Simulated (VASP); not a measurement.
# ZnO5: single point with PBE

The system is ZnO5.

```
Zn O
1.0
     0.00000    3.04272    3.04272
     3.04272    0.00000    3.04272
     3.04272    3.04272    0.00000
Zn O
1 5
Direct
  0.00000 0.00000 0.00000
  0.75000 0.75000 0.75000
  0.37597 0.37597 0.87208
  0.37597 0.87208 0.37597
  0.37597 0.37597 0.37597
  0.87208 0.37597 0.37597
```

The cell was generated, and may not be a known phase.

| Quantity | Value |
| --- | --- |
| Program | VASP 6.6.1 |
| Task | single point |
| Functional | PBE |
| Potentials or basis | VASP PAW PBE potentials, release 64 (Zn, O) |
| Cutoff | 520 eV |
| k mesh | 6 × 6 × 6 |
| Occupations | gaussian, width 0.1 eV |
| Spin | collinear spin, ferromagnetic start |
| Starting moments | [0.0, 1.0, 1.0, 1.0, 1.0, 1.0] μB |

```json
{
 "Pressure": "-1.3 GPa",
 "Largest force": "0.075 eV/Å",
 "Net moment": "3.72 μB per cell",
 "Site moments": "Zn -0.06; O +1.28, +0.51 (each value once) μB",
 "Valence electrons inside the program's atomic spheres": "Zn 10.32; O 4.66"
}
```

Forces in eV/Å, atoms in the order of the input:
```
Zn   0.000  0.000  0.000
O    0.000  0.000  0.000
O    0.044  0.044 -0.044
O    0.044 -0.044  0.044
O   -0.044 -0.044 -0.044
O   -0.044  0.044  0.044
```

Levels at points of the mesh, in eV from the Fermi level:
Spin up:
```
           k point  band 20  band 21  band 22  band 23  band 24  band 25  band 26  band 27
(0.00, 0.00, 0.00)    -0.07    -0.07    -0.07     1.21     1.21     1.21     1.66     9.51
(0.50, 0.00, 0.00)    -1.93    -1.26    -1.26    -0.05     1.08     1.08     3.38     9.22
(0.50, 0.50, 0.00)    -1.93    -1.69    -1.33    -1.33     0.85     0.85     3.94     9.59
```
Spin down:
```csv
k point,band 15,band 16,band 17,band 18,band 19,band 20,band 21,band 22,band 23,band 24
"(0.00, 0.00, 0.00)",-2.33,-2.33,-0.37,-0.37,-0.37,1.36,1.36,1.36,1.65,1.80
"(0.50, 0.00, 0.00)",-1.73,-1.73,-1.56,-1.11,-1.11,-0.41,0.77,0.77,1.39,1.81
"(0.50, 0.50, 0.00)",-2.85,-1.70,-1.12,-1.12,-0.83,-0.72,0.38,0.79,0.79,1.67
```

It took 100 s on 1 thread of Oxide Virtual Turin-like Processor, with other jobs on the host, peak memory 0.19 GiB.
